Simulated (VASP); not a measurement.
## Co2Si: single point with PBEsol

The system is Co2Si.

```
Co Si
1.0
     3.80016    0.00000    0.00000
    -1.90008    3.29103    0.00000
     0.00000    0.00000    4.67353
Co Si
4 2
Direct
  0.00000 0.00000 0.00000
  0.00000 0.00000 0.50000
  0.33333 0.66667 0.82270
  0.66667 0.33333 0.17730
  0.33333 0.66667 0.32029
  0.66667 0.33333 0.67971
```

```yaml
Program: VASP 6.6.1
Task: single point
Functional: PBEsol
Potentials_or_basis: VASP PAW PBE potentials, release 64 (Co, Si)
Cutoff: 600 eV
k_mesh: 6 × 6 × 4
Occupations: gaussian, width 0.1 eV
Spin: collinear spin, ferromagnetic start
Starting_moments: "[3.0, 3.0, 3.0, 3.0, 0.0, 0.0] μB"
```

```yaml
Pressure: 16.8 GPa
Largest_force: 0.701 eV/Å
Net_moment: 3.13 μB per cell
Site_moments: Co +0.96, +0.74, +0.75 (each value once); Si -0.01 μB
Valence_electrons_inside_the_program's_atomic_spheres: Co 8.60, 8.73, 8.76 (each value once); Si 1.65
```

Forces in eV/Å, atoms in the order of the input:
```
Co   0.000  0.000  0.000
Co   0.000  0.000  0.000
Co   0.000  0.000 -0.701
Co   0.000  0.000  0.701
Si   0.000  0.000 -0.527
Si   0.000  0.000  0.527
```

Stress tensor (GPa, compression positive):
```
16.31  0.00  0.00
 0.00 16.31  0.00
 0.00  0.00 17.90
```

Levels at points of the mesh, in eV from the Fermi level:
Spin up:
| k point | band 21 | band 22 | band 23 | band 24 | band 25 | band 26 |
| --- | --- | --- | --- | --- | --- | --- |
| (0.00, 0.00, 0.00) | -0.74 | -0.74 | 0.69 | 2.41 | 2.43 | 2.43 |
| (0.50, 0.00, 0.00) | -1.00 | -0.84 | -0.81 | -0.47 | 0.61 | 1.04 |
| (0.00, 0.00, 0.50) | -0.83 | -0.83 | 1.71 | 2.99 | 2.99 | 3.33 |
| (0.50, 0.00, 0.50) | -1.14 | -0.86 | -0.64 | -0.51 | 1.13 | 1.19 |
Spin down:
```csv
k point,band 16,band 17,band 18,band 19,band 20,band 21,band 22,band 23,band 24,band 25
"(0.00, 0.00, 0.00)",-1.18,-1.10,-1.10,0.04,0.04,0.25,0.25,1.54,2.53,2.81
"(0.50, 0.00, 0.00)",-1.79,-1.66,-1.55,-0.46,0.00,0.00,0.04,0.18,0.44,1.27
"(0.00, 0.00, 0.50)",-1.50,-0.99,-0.99,-0.03,-0.03,0.11,0.11,1.81,3.24,3.24
"(0.50, 0.00, 0.50)",-1.64,-1.61,-0.91,-0.84,-0.37,-0.12,-0.07,0.25,0.50,1.80
```

Wall time 3.9 min on 1 thread of Oxide Virtual Turin-like Processor, with other jobs on the host, peak memory 0.22 GiB.

Caveat: the cell stands under pressure; the PAW data sets were made with another functional, which shifts forces and pressure a little.
